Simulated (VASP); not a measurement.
# Pd (P6_3/mmc) in VASP: notebook

The runs below take Pd through relaxation of cell and atoms, with LDA.

Everything below comes from runs of VASP 6.6.1. Logs are shortened: lines on timing, memory, paths and dates and some standing lists are left out, and cuts for length are marked.

## (1) The cell of the first run

Symmetry: P6_3/mmc, No. 194, hexagonal system. The conventional cell has a = 2.750 Å, b = 2.750 Å, c = 4.491 Å, α = 90.00°, β = 90.00°, γ = 120.00°. Within 3.6 Å of Pd (site symmetry -6m2) lie 12 Pd at 2.75 Å.

This isn't the form of Pd at room conditions, which is fcc.

## (2) Relaxation of cell and atoms, LDA, target pressure 20 GPa, at which the enthalpy is minimised

Contents of INCAR:

```
PREC     = Accurate       # precision mode
ENCUT    = 500            # plane-wave cutoff, eV
EDIFF    = 1E-7           # SCF threshold, eV
ISMEAR   = -1             # smearing method
SIGMA    = 0.05           # smearing width, eV
LREAL    = F              # projectors in reciprocal space
LASPH    = T              # aspherical terms in the spheres
NELM     = 120            # most SCF steps
ALGO     = Normal         # electronic algorithm
ISIF     = 3              # what is computed and relaxed
LWAVE    = F              # write WAVECAR
LCHARG   = F              # write CHGCAR
GGA      = CA             # functional
IBRION   = 2              # ionic algorithm
NSW      = 80             # ionic steps
EDIFFG   = -0.01          # ionic threshold
PSTRESS  = 200.0        
GGA_COMPAT= F            
NELMIN   = 4
```

Contents of KPOINTS:

```
Automatic mesh
0
Gamma
  9 9 5
```

Contents of POSCAR:

```
Pd
1.0
    2.7500000000      0.0000000000      0.0000000000
   -1.3750000000      2.3815698604      0.0000000000
    0.0000000000      0.0000000000      4.4907500000
Pd
2
Direct
    0.3333333333      0.6666666667      0.2500000000
    0.6666666667      0.3333333333      0.7500000000
```

Potentials or basis: VASP PAW LDA potentials, release 64 (Pd).

The run is started by

```console
$ cat potpaw_LDA.64/Pd/POTCAR > POTCAR
$ mpirun -np 1 vasp_std > vasp.out
```

OUTCAR:

```text
PREC = Accurate
   ENCUT = 500
   EDIFF = 1E-7
   ISMEAR = -1
   LREAL = F
   LASPH = T
   NELM = 120
   ISIF = 3
   GGA = CA
   IBRION = 2
   NSW = 80
   EDIFFG = -0.01
   PSTRESS = 200.0
   NELMIN = 4

 ion  position               nearest neighbor table
   1  0.333  0.667  0.250-   2 2.75   2 2.75   2 2.75   2 2.75   2 2.75   2 2.75
   2  0.667  0.333  0.750-   1 2.75   1 2.75   1 2.75   1 2.75   1 2.75   1 2.75

  LATTYP: Found a hexagonal cell.
 ALAT       =     2.7500000000
 C/A-ratio  =     1.6330000000

  Lattice vectors:

 A1 = (   2.7500000000,   0.0000000000,   0.0000000000)
 A2 = (  -1.3750000000,   2.3815698604,   0.0000000000)
 A3 = (   0.0000000000,   0.0000000000,   4.4907500000)

Analysis of symmetry for initial positions (statically):
=====================================================================
 Subroutine PRICEL returns:
 Original cell was already a primitive cell.

 Routine SETGRP: Setting up the symmetry group for a
 hexagonal supercell.

 Subroutine GETGRP returns: Found 24 space group operations
 (whereof 12 operations were pure point group operations)
 out of a pool of 24 trial point group operations.

The static configuration has the point symmetry D_3d.
 The point group associated with its full space group is D_6h.

Analysis of symmetry for dynamics (positions and initial velocities):
=====================================================================
 Subroutine PRICEL returns:
 Original cell was already a primitive cell.

 Routine SETGRP: Setting up the symmetry group for a
 hexagonal supercell.

 Subroutine GETGRP returns: Found 24 space group operations
 (whereof 12 operations were pure point group operations)
 out of a pool of 24 trial point group operations.

The dynamic configuration has the point symmetry D_3d.
 The point group associated with its full space group is D_6h.

 Subroutine INISYM returns: Found 24 space group operations
 (whereof 12 operations are pure point group operations),
 and found     1 'primitive' translations

----------------------------------------------------------------------------------------

                                     Primitive cell

  volume of cell :      29.4113

  direct lattice vectors                    reciprocal lattice vectors
     2.750000000  0.000000000  0.000000000     0.363636364  0.209945552  0.000000000
    -1.375000000  2.381569860  0.000000000     0.000000000  0.419891105  0.000000000
     0.000000000  0.000000000  4.490750000     0.000000000  0.000000000  0.222679953

  length of vectors
     2.750000000  2.750000000  4.490750000     0.419891105  0.419891105  0.222679953

  position of ions in fractional coordinates (direct lattice)
     0.333333333  0.666666667  0.250000000
     0.666666667  0.333333333  0.750000000

[... 82 lines left out ...]
   ISIF   =      3    stress and relaxation
   ISYM   =      2    0-nonsym 1-usesym 2-fastsym
   POTIM  = 0.5000    time-step for ionic-motion
   TEBEG  =    0.0;   TEEND  =   0.0 temperature during run
   PSTRESS=  200.0 pullay stress
   NELECT =      20.0000    total number of electrons
   NUPDOWN=      -1.0000    fix difference up-down
   EMIN   =  10.00;   EMAX   =-10.00  energy-range for DOS
   EFERMI =   0.00;   METHOD = LEGACY
   ISMEAR =    -1;   SIGMA  =   0.05  broadening in eV -4-tet -1-fermi 0-gaus
   EFERMI_NEDOS =   21; number of points for ismear=-14 and -15
   IALGO  =     38    algorithm
   IMIX   =      4    mixing-type and parameters
     AMIX     =   0.40;   BMIX     =  1.00
     AMIX_MAG =   1.60;   BMIX_MAG =  1.00
  volume/ion in A,a.u.               =      14.71        99.24
  Fermi-wavevector in a.u.,A,eV,Ry     =   1.439616  2.720479 28.197978  2.072493
  Thomas-Fermi vector in A             =   2.558451
   LORBIT       =      0    0 simple, 1 ext, 2 COOP (PROOUT), +10 PAW based schemes
   GGA     = CA    functional components
   LHFCALC =     F    Hartree Fock is set to
   AEXX    =    0.0000 exact exchange contribution
   IVDW    =     0    specifies the selected vdW correction
   LEPSILON=     F    determine dielectric tensor
   LRPA    =     F    only Hartree local field effects (RPA)
 conjugate gradient relaxation of ions
 non-spin polarized calculation
  energy-cutoff  :      500.00
  volume of cell :       29.41
 maximum number of plane-waves:       762
 NGX is ok and might be reduce to    20

--------------------------------------- Ionic step        1  -------------------------------------------

 number of electron      20.0000004 magnetization

 Free energy of the ion-electron system (eV)
  ---------------------------------------------------
  ext. energy  EPLUGINS =         0.00000000
  ---------------------------------------------------
  free energy    TOTEN  =       -12.90267881 eV

  energy without entropy =      -12.85044582  energy(sigma->0) =      -12.87656232

 E-fermi :   9.6520     XC(G=0): -13.5347

 val. band max:        9.6320868285   @ k =   0.2222   0.1111   0.2000
 cond. band min:       9.6880727086   @ k =   0.3333   0.2222   0.2000
 fundamental gap:      0.0559858801
 Fermi energy:         9.6520302085

 k-point     1 :       0.0000    0.0000    0.0000
  band No.  band energies     occupation
      1       2.3824      2.00000
      2       4.2645      2.00000
      3       6.7603      2.00000
      4       6.8740      2.00000
      5       6.8740      2.00000
      6       7.2629      2.00000
      7       7.2629      2.00000
      8       7.8335      2.00000
      9       7.8335      2.00000
     10       9.4012      1.98683
     11       9.4012      1.98683
     12      10.5817      0.00000
     13      16.8918      0.00000
     14      26.6398      0.00000
[... 500 lines left out ...]
  energy  without entropy=      -12.7900334623  energy(sigma->0) =      -12.81374834

  enthalpy is  TOTEN    =        -9.5034198073 eV   P V=        3.3340434044

[... ionic steps 4 to 7 ...]

--------------------------------------- Ionic step        8  -------------------------------------------

 number of electron      20.0000007 magnetization

------------------------ aborting loop because EDIFF is reached ----------------------------------------
[... 71 lines left out ...]
--------------------------------------- Ionic step       10  -------------------------------------------

 number of electron      20.0000007 magnetization

 Free energy of the ion-electron system (eV)
  ---------------------------------------------------
  ext. energy  EPLUGINS =         0.00000000
  ---------------------------------------------------
  free energy    TOTEN  =       -12.81219049 eV

  energy without entropy =      -12.76810669  energy(sigma->0) =      -12.79014859

 E-fermi :  11.5893     XC(G=0): -14.1971

 val. band max:       11.5835768552   @ k =   0.4444   0.0000   0.2000
 cond. band min:      11.6012339379   @ k =   0.2222   0.2222   0.2000
 fundamental gap:      0.0176570827
 Fermi energy:        11.5892687583

 k-point     1 :       0.0000    0.0000    0.0000
  band No.  band energies     occupation
      1       3.4704      2.00000
      2       5.2909      2.00000
      3       7.9706      2.00000
      4       8.2698      2.00000
      5       8.2698      2.00000
      6       8.6903      2.00000
      7       8.6903      2.00000
      8       9.6217      2.00000
      9       9.6217      2.00000
     10      11.3159      1.99159
     11      11.3159      1.99159
     12      12.0375      0.00026
     13      19.3326      0.00000
     14      28.8135      0.00000
[... 424 lines left out ...]
  energy  without entropy=      -12.7681066860  energy(sigma->0) =      -12.79014859

  enthalpy is  TOTEN    =        -9.5119965609 eV   P V=        3.3001939260

 reached required accuracy - stopping structural energy minimisation
```

CONTCAR:

```text
Pd
   1.00000000000000
     2.6299543629719317    0.0000000000000000   -0.0000000000000000
    -1.3149771814859659    2.2776072891189805    0.0000000000000000
     0.0000000000000000    0.0000000000000000    4.4136002038683859
  Pd
     2
Direct
     0.3333333332999970    0.6666666667000030    0.2500000000000000
     0.6666666667000030    0.3333333332999970    0.7500000000000000

  0.00000000E+00  0.00000000E+00  0.00000000E+00
  0.00000000E+00  0.00000000E+00  0.00000000E+00
```

Run time: 51 s. Hardware: 1 thread of Intel Xeon (Emerald Rapids), shared host; peak memory 0.14 GiB.

Results:

| Property | Result |
| --- | --- |
| Free energy | -12.8122 eV |
| Relaxed volume | 13.22 Å³/atom |
| Relaxed cell | a = 2.630 Å, b = 2.630 Å, c = 4.414 Å, α = 90.00°, β = 90.00°, γ = 120.00° |
| Space group after relaxing (to 0.1 Å) | P6_3/mmc (No. 194) |
| Energy change on relaxing (the run minimises the enthalpy) | +45.2 meV/atom |
| Ionic steps | 10 |
| Pressure after relaxing | 20.0 GPa |
| Band gap on the k mesh | zero (bands 10 and 11 overlap by 0.84 eV) |

The path:
```tsv
step	energy change (eV)	largest force (eV/Å)	pressure (GPa)	volume (Å³)
1	0.0000	0.0000	-6.59	29.41
2	3.4064	0.0000	189.14	20.20
3	0.0652	0.0000	16.85	26.71
4	0.0849	0.0000	18.95	26.53
5	0.0964	0.0000	20.10	26.44
6	0.0927	0.0000	20.14	26.43
7	0.0927	0.0000	20.22	26.42
8	0.0928	0.0000	20.23	26.42
9	0.0843	0.0000	19.40	26.49
10	0.0905	0.0000	19.99	26.44
```

Final structure:
```xyz
2
Lattice="2.6300 0.0000 0.0000 -1.3150 2.2776 0.0000 0.0000 0.0000 4.4136" Properties=species:S:1:pos:R:3 pbc="T T T"
Pd    0.0000    1.5184    1.1034
Pd    1.3150    0.7592    3.3102
```

Caveat: the cell is relaxed towards a set pressure, so the run minimises the enthalpy, not the energy.

## (3) Relaxation of cell and atoms, LDA, target pressure 10 GPa, at which the enthalpy is minimised

Contents of INCAR:

```
SYSTEM = Pd
PREC = Accurate ; ENCUT = 500
EDIFF = 1E-7 ; ISMEAR = -1
SIGMA = 0.05 ; LREAL = .False.
LASPH = .True. ; NELM = 120
ALGO = Normal ; ISIF = 3
LWAVE = .False. ; LCHARG = .False.
GGA = CA ; IBRION = 2
NSW = 80 ; EDIFFG = -0.01
PSTRESS = 100.0 ; GGA_COMPAT = .False.
NELMIN = 4
```

Contents of KPOINTS:

```
Automatic mesh
0
Gamma
  9 9 5
  0 0 0
```

POSCAR is that of step 2.

Potentials or basis: VASP PAW LDA potentials, release 64 (Pd).

The run is started by

```console
$ cat potpaw_LDA.64/Pd/POTCAR > POTCAR
$ mpirun -np 1 vasp_std > vasp.out
```

OUTCAR:

```text
SYSTEM = Pd
   PREC = Accurate
   ENCUT = 500
   EDIFF = 1E-7
   ISMEAR = -1
   LREAL = .False.
   LASPH = .True.
   NELM = 120
   ISIF = 3
   GGA = CA
   IBRION = 2
   NSW = 80
   EDIFFG = -0.01
   PSTRESS = 100.0
   NELMIN = 4

 ion  position               nearest neighbor table
   1  0.333  0.667  0.250-   2 2.75   2 2.75   2 2.75   2 2.75   2 2.75   2 2.75
   2  0.667  0.333  0.750-   1 2.75   1 2.75   1 2.75   1 2.75   1 2.75   1 2.75

  LATTYP: Found a hexagonal cell.
 ALAT       =     2.7500000000
 C/A-ratio  =     1.6330000000

  Lattice vectors:

 A1 = (   2.7500000000,   0.0000000000,   0.0000000000)
 A2 = (  -1.3750000000,   2.3815698604,   0.0000000000)
 A3 = (   0.0000000000,   0.0000000000,   4.4907500000)

Analysis of symmetry for initial positions (statically):
=====================================================================
 Subroutine PRICEL returns:
 Original cell was already a primitive cell.

 Routine SETGRP: Setting up the symmetry group for a
 hexagonal supercell.

 Subroutine GETGRP returns: Found 24 space group operations
 (whereof 12 operations were pure point group operations)
 out of a pool of 24 trial point group operations.

The static configuration has the point symmetry D_3d.
 The point group associated with its full space group is D_6h.

Analysis of symmetry for dynamics (positions and initial velocities):
[... 166 lines left out ...]
 cond. band min:       9.6880727086   @ k =   0.3333   0.2222   0.2000
 fundamental gap:      0.0559858801
 Fermi energy:         9.6520302085

 k-point     1 :       0.0000    0.0000    0.0000
  band No.  band energies     occupation
      1       2.3824      2.00000
      2       4.2645      2.00000
      3       6.7603      2.00000
      4       6.8740      2.00000
      5       6.8740      2.00000
      6       7.2629      2.00000
      7       7.2629      2.00000
      8       7.8335      2.00000
      9       7.8335      2.00000
     10       9.4012      1.98683
     11       9.4012      1.98683
     12      10.5817      0.00000
     13      16.8918      0.00000
     14      26.6398      0.00000
[... 500 lines left out ...]
  energy  without entropy=      -12.8471276029  energy(sigma->0) =      -12.87153482

  enthalpy is  TOTEN    =       -11.1837490118 eV   P V=        1.7121930170

[... ionic steps 4 to 7 ...]

--------------------------------------- Ionic step        8  -------------------------------------------

 number of electron      20.0000002 magnetization

------------------------ aborting loop because EDIFF is reached ----------------------------------------
[... 71 lines left out ...]
--------------------------------------- Ionic step       10  -------------------------------------------

 number of electron      20.0000001 magnetization

 Free energy of the ion-electron system (eV)
  ---------------------------------------------------
  ext. energy  EPLUGINS =         0.00000000
  ---------------------------------------------------
  free energy    TOTEN  =       -12.89533921 eV

  energy without entropy =      -12.84919018  energy(sigma->0) =      -12.87226470

 E-fermi :  10.9526     XC(G=0): -13.9875

 val. band max:       10.9446643851   @ k =   0.4444   0.0000   0.2000
 cond. band min:      10.9618172643   @ k =   0.2222   0.2222   0.2000
 fundamental gap:      0.0171528792
 Fermi energy:        10.9526036213

 k-point     1 :       0.0000    0.0000    0.0000
  band No.  band energies     occupation
      1       3.1110      2.00000
      2       4.9477      2.00000
      3       7.5193      2.00000
      4       7.8070      2.00000
      5       7.8070      2.00000
      6       8.2030      2.00000
      7       8.2030      2.00000
      8       9.0917      2.00000
      9       9.0917      2.00000
     10      10.6937      1.98878
     11      10.6937      1.98878
     12      11.4790      0.00005
     13      18.3997      0.00000
     14      28.1798      0.00000
[... 424 lines left out ...]
  energy  without entropy=      -12.8491901830  energy(sigma->0) =      -12.87226470

  enthalpy is  TOTEN    =       -11.1891855854 eV   P V=        1.7061536274

 reached required accuracy - stopping structural energy minimisation
```

Wall time 1.8 min (1 thread of Intel Xeon 8481C, shared host); peak memory 0.14 GiB.

What came out:

* Free energy: -12.8953 eV
* Relaxed volume: 13.67 Å³/atom
* Relaxed cell: a = 2.659 Å, b = 2.659 Å, c = 4.464 Å, α = 90.00°, β = 90.00°, γ = 120.00°
* Space group after relaxing (to 0.1 Å): P6_3/mmc (No. 194)
* Energy change on relaxing (the run minimises the enthalpy): +3.7 meV/atom
* Ionic steps: 10
* Pressure after relaxing: 10.0 GPa
* Band gap on the k mesh: zero (bands 10 and 11 overlap by 0.79 eV)

Step by step:
```tsv
step	energy change (eV)	largest force (eV/Å)	pressure (GPa)	volume (Å³)
1	0.0000	0.0000	-6.59	29.41
2	0.9254	0.0000	73.77	23.39
3	0.0067	0.0000	9.11	27.43
4	0.0114	0.0000	9.90	27.35
5	0.0139	0.0000	10.31	27.31
6	0.0102	0.0000	10.31	27.31
7	0.0097	0.0000	10.36	27.30
8	0.0098	0.0000	10.38	27.30
9	0.0020	0.0000	9.10	27.43
10	0.0073	0.0000	9.98	27.34
```

Final structure:
```yaml
crystal:
  lattice:
    - [2.65900, 0.00000, 0.00000]
    - [-1.32950, 2.30276, 0.00000]
    - [0.00000, 0.00000, 4.46439]
  atoms:
    - { symbol: Pd, position: [0.33333, 0.66667, 0.25000] }
    - { symbol: Pd, position: [0.66667, 0.33333, 0.75000] }
```

Levels at points of the mesh, in eV from the Fermi level:
| k point | band 6 | band 7 | band 8 | band 9 | band 10 | band 11 | band 12 | band 13 | band 14 |
| --- | --- | --- | --- | --- | --- | --- | --- | --- | --- |
| (0.00, 0.00, 0.00) | -2.75 | -2.75 | -1.86 | -1.86 | -0.26 | -0.26 | 0.53 | 7.45 | 17.23 |

Caveat: the cell is relaxed towards a set pressure, so the run minimises the enthalpy, not the energy.
